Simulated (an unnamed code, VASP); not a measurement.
# SnS2: VASP beside the unnamed code

The input POSCAR:

```
SnS2
1.0
    3.6973623546      0.0000000000      0.0000000000
   -1.8486811773      3.2020097261      0.0000000000
    0.0000000000      0.0000000000      5.9154757573
Sn S
1 2
Direct
    0.0000000000      0.0000000000      0.0000000000
    0.3333333333      0.6666666667      0.2454187304
    0.6666666667      0.3333333333      0.7545812696
```

File INCAR.step1:

```
SYSTEM = SnS2
ALGO = Normal
EDIFF = 1E-5
ENCUT = 550
GGA = PE
GGA_COMPAT = .False.
ISMEAR = 0
LASPH = .True.
LCHARG = .False.
LREAL = .False.
LSORBIT = .True.
LWAVE = .True.
MAGMOM = 0 0 0 0 0 0 0 0 0
NBANDS = 39
NELM = 200
PREC = Accurate
SIGMA = 0.01
```

File INCAR.step2:

```
SYSTEM = SnS2
ALGO = Normal
EDIFF = 1E-6
ENCUT = 550
GGA_COMPAT = .False.
ISIF = 2
ISMEAR = 0
ISTART = 1
LASPH = .True.
LCHARG = .False.
LMIXTAU = .True.
LORBIT = 11
LORBMOM = .True.
LREAL = .False.
LSORBIT = .True.
LWAVE = .False.
MAGMOM = 0 0 0 0 0 0 0 0 0
METAGGA = R2SCAN
NBANDS = 39
NELM = 200
PREC = Accurate
SIGMA = 0.01
```

File KPOINTS:

```
k-points
0
Gamma
  12 12 4
  0 0 0
```

Input for the unnamed code:

```yaml
crystal:
  lattice:
    - [3.6973623546, 0.0, 0.0]
    - [-1.8486811773, 3.2020097261, 0.0]
    - [0.0, 0.0, 5.9154757573]
  atoms:
    - { symbol: Sn, position: [0.0, 0.0, 0.0] }
    - { symbol: S, position: [0.3333333333, 0.6666666667, 0.2454187304] }
    - { symbol: S, position: [0.6666666667, 0.3333333333, 0.7545812696] }
kpoints:
  mp_grid: { grid: [12, 12, 4] }
  band_path:
    path:
      - [0.0, 0.0, 0.0]
      - [0.5, 0.0, 0.0]
      - [0.3333333333, 0.3333333333, 0.0]
      - [0.0, 0.0, 0.5]
      - [0.5, 0.0, 0.5]
      - [0.3333333333, 0.3333333333, 0.5]
      - [0.0, -0.5, 0.25]
      - [0.0, 0.458333, 0.3125]
    npoints: 1
hamiltonian:
  xc: r2scan
scf:
  occupations: { method: fixed }
  n_extra_bands: 8
magnetization:
  noncollinear: true
  spin_orbit: true
output:
  forces: true
  stress: true
  eigenvalues: true
  write_density: true
  write_potential: true
  elf: true
  volumetric_format: npy
```

Change from the starting cell: epitaxial_xy strain +1.0%.

Alike in both runs: task single point; functional r2SCAN; k mesh 12 × 12 × 4; non-collinear spin, spin-orbit coupling.

|  | VASP | unnamed code |
| --- | --- | --- |
| version | VASP 6.6.1 | unnamed code |
| potentials or method | VASP PAW PBE potentials, release 64 (Sn_d, S) | plane waves, PAW |
| plane-wave cutoff (eV) | 550 | 500 |
| occupations | gaussian, width 0.01 eV | fixed |
| valence electrons in the cell | 26 | 26 |

The unnamed code gave:

```
pressure (GPa)                                                : -0.2
traceless stress, the component that is largest in VASP (GPa) : 1.02
rms of the force components (eV/Å)                            : 0.020
```

Question: Which values does VASP return?

Answer: Pressure (GPa): -0.3; traceless stress, the component that is largest in VASP (GPa): 1.02; rms of the force components (eV/Å): 0.019.

VASP's potentials were made for PBE, not for r2SCAN. Atom by atom the forces differ by 0.001 eV/Å (rms over components).

Time and hardware:

- unnamed code: 11 s of wall time on 1 NVIDIA H100 GPU, with 2 threads of an AMD EPYC 7R13 (Zen 3).

Each run was timed once on a shared host, so it is rough. A time includes anything else that the run computed. The unnamed code was a development build.
